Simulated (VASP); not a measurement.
Write the native input for VASP 6.6.1 that does the following.

* Task: single point
* Functional: PBEsol
* Potentials or basis: VASP PAW PBE potentials, release 64 (C)
* Cutoff: 520 eV
* k mesh: 12 × 12 × 3
* Occupations: gaussian, width 0.05 eV
* Spin: no spin polarisation
* Dipole correction: no
* Further INCAR settings: ALGO = Normal; EDIFF = 1e-07; NBANDS = 21

The structure of C lies in POSCAR:

```
C
1.0
    0.0000000000      2.4588631543      0.0000000000
   -2.1294220588      1.2294315772      0.0088643343
   -1.3458548083      2.0490526286     10.8853881515
C
6
Direct
    0.4166520876      0.8888677917      0.1666968199
    0.4166520876     -0.2222433194      0.8333634866
   -0.0833479124      0.3333122361      0.5000301532
    0.2499979124     -0.3333344583      0.5000031801
    0.7499979124      0.2222210972      0.1666698468
   -0.2500020876      0.1111099861      0.8333365134
```

This cell differs from its parent crystal: the part above a cut slid along it.

The input as run:

INCAR

```
SYSTEM = C
ALGO     = Normal         ! electronic algorithm
EDIFF    = 1E-7           ! SCF threshold, eV
ENCUT    = 520            ! plane-wave cutoff, eV
GGA      = PS             ! functional
ISIF     = 2              ! what is computed and relaxed
ISMEAR   = 0              ! smearing method
LASPH    = .True.         ! aspherical terms in the spheres
LCHARG   = .False.        ! write CHGCAR
LREAL    = .False.        ! projectors in reciprocal space
LWAVE    = .False.        ! write WAVECAR
NBANDS   = 21             ! bands
NELM     = 80             ! most SCF steps
PREC     = Accurate       ! precision mode
SIGMA    = 0.05           ! smearing width, eV
```

KPOINTS

```
k-points
0
Gamma
  12 12 3
  0 0 0
```

Potentials or basis: VASP PAW PBE potentials, release 64 (C).

The run is started by

```console
$ cat potpaw_PBE.64/C/POTCAR > POTCAR
$ mpirun -np 1 vasp_std > vasp.out
```

Results of the run:

| Item | Value |
| --- | --- |
| Pressure | 0.6 GPa |
| Largest force | 0.009 eV/Å |

Caveat: the cell differs from its parent crystal (the part above a cut slid along it); this functional lacks dispersion, which binds layers or chains, so the pressure and a relaxed spacing across them are unreliable; the PAW data sets were made with another functional, which shifts forces and pressure a little.

Run time: 2.3 min on 1 thread of AMD EPYC 9R45 96-Core Processor (Zen 5), on a shared host, peak memory 0.26 GiB.
